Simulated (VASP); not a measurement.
# HgTe (F-43m) in VASP: notebook, part 2 of 2

VASP 6.6.1. The steps go on from the part before.

### Step 4. Vibrations by perturbation theory, PBEsol (35.18 Å³/atom)

This run uses another cell than the first one, of 35.18 Å³/atom.

INCAR reads:

```
PREC     = Accurate       # precision mode
ENCUT    = 520            # plane-wave cutoff, eV
EDIFF    = 1E-8           # SCF threshold, eV
ISMEAR   = -1             # smearing method
SIGMA    = 0.15           # smearing width, eV
LREAL    = F              # projectors in reciprocal space
LASPH    = T              # aspherical terms in the spheres
NELM     = 80             # most SCF steps
ALGO     = Normal         # electronic algorithm
ISIF     = 2              # what is computed and relaxed
LWAVE    = F              # write WAVECAR
LCHARG   = F              # write CHGCAR
GGA      = PS             # functional
IBRION   = 8              # ionic algorithm
NSW      = 1              # ionic steps
```

KPOINTS reads:

```
Automatic mesh
0
Gamma
  12 12 12
```

POSCAR reads:

```
HgTe
1.0
    0.0000000000      3.2767854299      3.2767854299
    3.2767854299      0.0000000000      3.2767854299
    3.2767854299      3.2767854299      0.0000000000
Hg Te
1 1
Direct
    0.0000000000      0.0000000000      0.0000000000
    0.7500000000      0.7500000000      0.7500000000
```

Potentials or basis: VASP PAW PBE potentials, release 64 (Hg, Te).

Launch:

```console
$ cat potpaw_PBE.64/Hg/POTCAR potpaw_PBE.64/Te/POTCAR > POTCAR
$ mpirun -np 1 vasp_std > vasp.out
```

OUTCAR:

```text
PREC = Accurate
   ENCUT = 520
   EDIFF = 1E-8
   ISMEAR = -1
   LREAL = F
   LASPH = T
   NELM = 80
   ISIF = 2
   GGA = PS
   IBRION = 8
   NSW = 1

 ion  position               nearest neighbor table
   1  0.000  0.000  0.000-   2 2.84   2 2.84   2 2.84   2 2.84
   2  0.750  0.750  0.750-   1 2.84   1 2.84   1 2.84   1 2.84

  LATTYP: Found a face centered cubic cell.
 ALAT       =     6.5535708598

  Lattice vectors:

[... 638 lines left out ...]
               1X          1Y          1Z          2X          2Y          2Z
  1X    -3.189560    0.000000    0.000000    3.189560    0.000000    0.000000
  1Y     0.000000   -3.189560    0.000000    0.000000    3.189560    0.000000
  1Z     0.000000    0.000000   -3.189560    0.000000    0.000000    3.189560
  2X     3.183823    0.000000    0.000000   -3.183823    0.000000    0.000000
  2Y     0.000000    3.183823    0.000000    0.000000   -3.183823    0.000000
  2Z     0.000000    0.000000    3.183823    0.000000    0.000000   -3.183823

 Eigenvectors and eigenvalues of the dynamical matrix
 ----------------------------------------------------

   1 f  =    3.159803 THz    19.853628 2PiTHz  105.399685 cm-1    13.067890 meV
             X         Y         Z           dx          dy          dz
      0.000000  0.000000  0.000000    -0.623751   -0.012659   -0.001253
      4.915178  4.915178  4.915178     0.781357    0.015857    0.001569
[... 21 lines left out ...]
   6 f/i=    0.001387 THz     0.008714 2PiTHz    0.046259 cm-1     0.005735 meV
             X         Y         Z           dx          dy          dz
      0.000000  0.000000  0.000000     0.290734   -0.723352   -0.054855
      4.915178  4.915178  4.915178     0.232090   -0.577446   -0.043790

--------------------------------------------------------------------------------------------------------

 ELASTIC MODULI CONTR FROM IONIC RELAXATION (kBar)
 Direction    XX          YY          ZZ          XY          YZ          ZX
 --------------------------------------------------------------------------------
 XX          -0.0000      0.0000     -0.0000     -0.0000     -0.0000     -0.0000
 YY           0.0000     -0.0000      0.0000      0.0000      0.0000      0.0000
 ZZ          -0.0000      0.0000     -0.0000     -0.0000     -0.0000     -0.0000
 XY          -0.0000      0.0000     -0.0000   -124.0963      0.0000     -0.0000
 YZ          -0.0000      0.0000      0.0000      0.0000   -124.0963     -0.0000
 ZX          -0.0000      0.0000     -0.0000     -0.0000     -0.0000   -124.0963
 --------------------------------------------------------------------------------
```

OSZICAR:

```text
N       E                     dE             d eps       ncg     rms          rms(c)
DAV:   1     0.104972353593E+03    0.10497E+03   -0.80632E+03  1888   0.119E+03
DAV:   2    -0.197182726202E+00   -0.10517E+03   -0.99073E+02  1997   0.262E+02
DAV:   3    -0.456167144434E+01   -0.43645E+01   -0.43404E+01  2327   0.558E+01
DAV:   4    -0.460503171347E+01   -0.43360E-01   -0.43351E-01  2494   0.505E+00
[... 40 lines left out ...]
RMM:   8    -0.480387510097E-01   -0.60521E-06    0.35344E-09 12247   0.345E-04    0.949E-05
RMM:   9    -0.480388555527E-01   -0.10454E-06   -0.11356E-09 11239   0.133E-04    0.263E-05
RMM:  10    -0.480389008832E-01   -0.45331E-07    0.35101E-09 12575   0.403E-05    0.141E-05
RMM:  11    -0.480389226236E-01   -0.21740E-07    0.24532E-09 12568   0.114E-05    0.165E-06
RMM:  12    -0.480389213233E-01    0.13003E-08    0.43095E-09  9613   0.257E-06    0.298E-07
 Linear response finished
```

Wall time 7.1 min (1 thread of AMD EPYC 9R45 (Zen 5), shared host); peak memory 0.67 GiB.

What came out:

* Highest phonon frequency at Γ, LO-TO splitting left out: 105 cm⁻¹

Phonon frequencies in cm⁻¹ (negative: imaginary):
```
              q point        frequencies
(0.000, 0.000, 0.000)  0 0 0 105 105 105
```

Caveat: the PAW data sets were made with another functional, which shifts forces and pressure a little; spin-orbit coupling is left out, which moves the levels of the heavy elements.

### Step 5. Vibrations by perturbation theory, PBEsol

This run uses another cell than the first one, of 28.81 Å³/atom.

INCAR reads:

```
ALGO = Fast
EDIFF = 1E-8
ENCUT = 520
GGA = PS
IBRION = 8
ISIF = 2
ISMEAR = -1
LASPH = True
LCHARG = False
LREAL = False
LWAVE = False
NELM = 100
NSW = 1
PREC = Accurate
SIGMA = 0.15
```

KPOINTS reads:

```
k-points
0
Gamma
  12 12 12
```

POSCAR reads:

```
HgTe
1.0
    0.0000000000      3.0657504669      3.0657504669
    3.0657504669      0.0000000000      3.0657504669
    3.0657504669      3.0657504669      0.0000000000
Hg Te
1 1
Direct
    0.0000000000      0.0000000000      0.0000000000
    0.7500000000      0.7500000000      0.7500000000
```

Potentials or basis: VASP PAW PBE potentials, release 64 (Hg, Te).

Launch:

```console
$ cat potpaw_PBE.64/Hg/POTCAR potpaw_PBE.64/Te/POTCAR > POTCAR
$ mpirun -np 1 vasp_std > vasp.out
```

OUTCAR:

```text
EDIFF = 1E-8
   ENCUT = 520
   GGA = PS
   IBRION = 8
   ISIF = 2
   ISMEAR = -1
   LASPH = True
   LREAL = False
   NELM = 100
   NSW = 1
   PREC = Accurate

 ion  position               nearest neighbor table
   1  0.000  0.000  0.000-   2 2.66   2 2.66   2 2.66   2 2.66
   2  0.750  0.750  0.750-   1 2.66   1 2.66   1 2.66   1 2.66

  LATTYP: Found a face centered cubic cell.
 ALAT       =     6.1315009338

  Lattice vectors:

 A1 = (   0.0000000000,   3.0657504669,   3.0657504669)
 A2 = (   3.0657504669,   0.0000000000,   3.0657504669)
 A3 = (   3.0657504669,   3.0657504669,   0.0000000000)

Analysis of symmetry for initial positions (statically):
=====================================================================
 Subroutine PRICEL returns:
 Original cell was already a primitive cell.

 Routine SETGRP: Setting up the symmetry group for a
 face centered cubic supercell.

 Subroutine GETGRP returns: Found 24 space group operations
 (whereof 24 operations were pure point group operations)
 out of a pool of 48 trial point group operations.

The static configuration has the point symmetry T_d .

Analysis of symmetry for dynamics (positions and initial velocities):
=====================================================================
 Subroutine PRICEL returns:
 Original cell was already a primitive cell.

 Routine SETGRP: Setting up the symmetry group for a
 face centered cubic supercell.

 Subroutine GETGRP returns: Found 24 space group operations
 (whereof 24 operations were pure point group operations)
 out of a pool of 48 trial point group operations.

The dynamic configuration has the point symmetry T_d .

 Subroutine INISYM returns: Found 24 space group operations
 (whereof 24 operations are pure point group operations),
 and found     1 'primitive' translations

----------------------------------------------------------------------------------------

                                     Primitive cell

  volume of cell :      57.6289

  direct lattice vectors                    reciprocal lattice vectors
     0.000000000  3.065750467  3.065750467    -0.163092204  0.163092204  0.163092204
     3.065750467  0.000000000  3.065750467     0.163092204 -0.163092204  0.163092204
     3.065750467  3.065750467  0.000000000     0.163092204  0.163092204 -0.163092204

  length of vectors
     4.335625889  4.335625889  4.335625889     0.282483983  0.282483983  0.282483983

  position of ions in fractional coordinates (direct lattice)
     0.000000000  0.000000000  0.000000000
     0.750000000  0.750000000  0.750000000

  ion indices of the primitive-cell ions
   primitive index   ion index
                 1           1
                 2           2

[... 132 lines left out ...]
      3      -3.6237      2.00000
      4      -3.6237      2.00000
      5      -2.8736      2.00000
      6      -2.8736      2.00000
      7       4.4160      1.97462
      8       4.8146      1.69031
      9       4.8146      1.69031
     10       4.8146      1.69031
     11       8.6474      0.00000
     12       8.6474      0.00000
     13       8.6474      0.00000
[... 354 lines left out ...]
  band No.  band energies     occupation
      1      -7.6520      2.00000
      2      -3.4342      2.00000
      3      -3.3858      2.00000
      4      -2.9180      2.00000
      5      -2.8605      2.00000
      6      -2.5046      2.00000
      7      -1.5823      2.00000
      8       1.9907      2.00000
      9       3.1284      2.00000
     10       6.6976      0.00004
     11       9.0116      0.00000
     12      10.2631      0.00000
     13      11.8239      0.00000

 [... further k-points ...]
[... 5 lines left out ...]
  --------------------------------------------------------------------------------------
  -------------------------------------------------------------------------------------
  Total        4.4163339      4.4163339      4.4163339      0.0000000     -0.0000000     -0.0000000
  in kB      122.7812583    122.7812583    122.7812583      0.0000000     -0.0000000     -0.0000000
  external PRESSURE =     122.7812583 kB  Pullay stress =       0.0000000 kB

 VOLUME and BASIS-vectors are now :
 -----------------------------------------------------------------------------
  energy-cutoff  :      520.00
  volume of cell :       57.63
      direct lattice vectors                 reciprocal lattice vectors
     0.000000000  3.065750467  3.065750467    -0.163092204  0.163092204  0.163092204
     3.065750467  0.000000000  3.065750467     0.163092204 -0.163092204  0.163092204
     3.065750467  3.065750467  0.000000000     0.163092204  0.163092204 -0.163092204

 POSITION                                       TOTAL-FORCE (eV/Angst)
 -----------------------------------------------------------------------------------
      0.00000      0.00000      0.00000        -0.000000     -0.000000     -0.000000
      4.59863      4.59863      4.59863         0.000000      0.000000      0.000000
 -----------------------------------------------------------------------------------
    total drift:                                0.000000      0.000000      0.000000

  FREE ENERGIE OF THE ION-ELECTRON SYSTEM (eV)
  ---------------------------------------------------
  free  energy   TOTEN  =        -4.0101042843 eV

  energy  without entropy=       -4.0056591312  energy(sigma->0) =       -4.00788171

[... ionic steps 2 to 3 ...]

--------------------------------------- Ionic step        4  -------------------------------------------

------------------------ aborting loop because EDIFF is reached ----------------------------------------

[... ionic steps 5 to 6 ...]

--------------------------------------- Ionic step        7  -------------------------------------------

 Free energy of the ion-electron system (eV)
  ---------------------------------------------------
  ---------------------------------------------------
  free energy    TOTEN  =        -0.04701423 eV

  energy without entropy =       -0.04701423

------------------------ aborting loop because EDIFF is reached ----------------------------------------

 INTERNAL STRAIN TENSOR  FOR ION    2  DIRECTION 1   (eV/Angst):
 -----------------------------------------------------------------------------
    -0.00488  0.00000  0.00000
     0.00000  0.00723 13.07732
     0.00000 13.07732  0.00723

 INTERNAL STRAIN TENSOR FOR ION    2 for displacements in x,y,z  (eV/Angst):
          X           Y           Z          XY          YZ          ZX
  --------------------------------------------------------------------------------
  x     0.00000     0.00000     0.00000     0.00000    13.07732     0.00000
  y     0.00000     0.00000     0.00000     0.00000     0.00000    13.07732
  z     0.00000     0.00000     0.00000    13.07732     0.00000     0.00000

 SECOND DERIVATIVES (NOT SYMMETRIZED)
 ------------------------------------
               1X          1Y          1Z          2X          2Y          2Z
  1X    -7.414968    0.000000    0.000000    7.414968    0.000000    0.000000
  1Y     0.000000   -7.414968    0.000000    0.000000    7.414968    0.000000
  1Z     0.000000    0.000000   -7.414968    0.000000    0.000000    7.414968
  2X     7.414186    0.000000    0.000000   -7.414186    0.000000    0.000000
  2Y     0.000000    7.414186    0.000000    0.000000   -7.414186    0.000000
  2Z     0.000000    0.000000    7.414186    0.000000    0.000000   -7.414186

 Eigenvectors and eigenvalues of the dynamical matrix
 ----------------------------------------------------

   1 f  =    4.820300 THz    30.286838 2PiTHz  160.787898 cm-1    19.935150 meV
             X         Y         Z           dx          dy          dz
      0.000000  0.000000  0.000000     0.000000    0.623558    0.000000
      4.598626  4.598626  4.598626     0.000000   -0.781777    0.000000
[... 21 lines left out ...]
   6 f/i=    0.000124 THz     0.000779 2PiTHz    0.004138 cm-1     0.000513 meV
             X         Y         Z           dx          dy          dz
      0.000000  0.000000  0.000000     0.000000    0.000000    0.781777
      4.598626  4.598626  4.598626     0.000000    0.000000    0.623558

--------------------------------------------------------------------------------------------------------

 ELASTIC MODULI CONTR FROM IONIC RELAXATION (kBar)
 Direction    XX          YY          ZZ          XY          YZ          ZX
 --------------------------------------------------------------------------------
 XX           0.0000      0.0000      0.0000      0.0000      0.0000      0.0000
 YY           0.0000      0.0000      0.0000      0.0000      0.0000      0.0000
 ZZ           0.0000      0.0000      0.0000      0.0000      0.0000      0.0000
 XY           0.0000      0.0000      0.0000   -659.2840      0.0000      0.0000
 YZ           0.0000      0.0000      0.0000      0.0000   -659.2840      0.0000
 ZX           0.0000      0.0000      0.0000      0.0000      0.0000   -659.2840
 --------------------------------------------------------------------------------
```

OSZICAR:

```text
N       E                     dE             d eps       ncg     rms          rms(c)
DAV:   1     0.111452761010E+03    0.11145E+03   -0.84064E+03  1872   0.122E+03
DAV:   2    -0.765294187318E-01   -0.11153E+03   -0.10627E+03  2057   0.278E+02
DAV:   3    -0.424914078748E+01   -0.41726E+01   -0.41296E+01  2312   0.552E+01
DAV:   4    -0.428809622672E+01   -0.38955E-01   -0.38946E-01  2539   0.497E+00
[... 40 lines left out ...]
RMM:   5    -0.470140422949E-01   -0.98039E-05   -0.97024E-07 12134   0.693E-03    0.344E-03
RMM:   6    -0.470154468844E-01   -0.14046E-05   -0.67332E-08 12156   0.198E-03    0.151E-03
RMM:   7    -0.470138872832E-01    0.15596E-05   -0.74433E-09 12193   0.751E-04    0.503E-04
RMM:   8    -0.470142209904E-01   -0.33371E-06   -0.57695E-09 12420   0.262E-04    0.881E-05
RMM:   9    -0.470142301915E-01   -0.92011E-08   -0.13571E-08 11868   0.887E-05    0.137E-05
 Linear response finished
```

It took 13 min on 1 thread of Oxide Virtual Turin-like, shared host; peak memory 0.56 GiB.

Results:

| Quantity | Value |
| --- | --- |
| Highest phonon frequency at Γ, LO-TO splitting left out | 161 cm⁻¹ |

Phonon frequencies in cm⁻¹ (negative: imaginary):
| q point | frequencies |
| --- | --- |
| (0.000, 0.000, 0.000) | 0 0 0 161 161 161 |

Caveat: the cell stands under pressure or tension, which shifts response properties; the PAW data sets were made with another functional, which shifts forces and pressure a little; spin-orbit coupling is left out, which moves the levels of the heavy elements.
